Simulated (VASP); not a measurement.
Crystal: VO2.

```
V O
1.0
     4.53000    0.00000    0.00000
     0.00000    4.53000    0.00000
     0.00000    0.00000    2.86900
V O
2 4
Direct
  0.00000 0.00000 0.00000
  0.50000 0.50000 0.50000
  0.30500 0.30500 0.00000
  0.19500 0.80500 0.50000
  0.69500 0.69500 0.00000
  0.80500 0.19500 0.50000
```

```yaml
Program: VASP 6.6.1
Task: relaxation of cell and atoms
Functional: PBE
Potentials_or_basis: VASP PAW PBE potentials, release 64 (V_sv, O)
Cutoff: 600 eV
k_mesh: 6 × 6 × 10
Occupations: gaussian, width 0.05 eV
Spin: no spin polarisation
```

At the start: pressure 2.8 GPa; volume 9.81 Å³/atom.

Question: How do energy, volume and symmetry change on relaxing?

Answer: Over 7 steps the energy falls by 17.1 meV/atom and the volume is 9.88 Å³/atom (+0.7 %); space group P4_2/mnm (No. 136, to 0.05 Å).

The path:
| step | energy change (eV) | largest force (eV/Å) | pressure (GPa) | volume (Å³) |
| --- | --- | --- | --- | --- |
| 1 | 0.0000 | 0.5652 | 2.82 | 58.87 |
| 2 | -0.0680 | 0.0350 | -4.13 | 60.35 |
| 3 | -0.0680 | 0.0349 | -4.13 | 60.35 |
| 4 | -0.1007 | 0.0077 | 1.17 | 58.97 |
| 5 | -0.1028 | 0.0138 | 0.12 | 59.23 |
| 6 | -0.1027 | 0.0144 | 0.03 | 59.25 |
| 7 | -0.1028 | 0.0035 | -0.07 | 59.27 |

Final structure:
```xyz
6
Lattice="4.6174 0.0000 0.0000 0.0000 4.6174 0.0000 0.0000 0.0000 2.7800" Properties=species:S:1:pos:R:3 pbc="T T T"
V     4.6174    0.0000    0.0000
V     2.3087    2.3087    1.3900
O     1.3781    1.3781    0.0000
O     0.9306    3.6868    1.3900
O     3.2393    3.2393    2.7800
O     3.6868    0.9306    1.3900
```

Caveat: the run has no spin polarisation.

Time and hardware: the PBE cell relaxation behind this (6 atoms in its input) took 3.4 min of wall time on one MPI rank of Intel Xeon 6975P-C (Granite Rapids). Launch command: `mpirun -np 1 vasp_std > vasp.out`. The host was shared, so the time is rough.
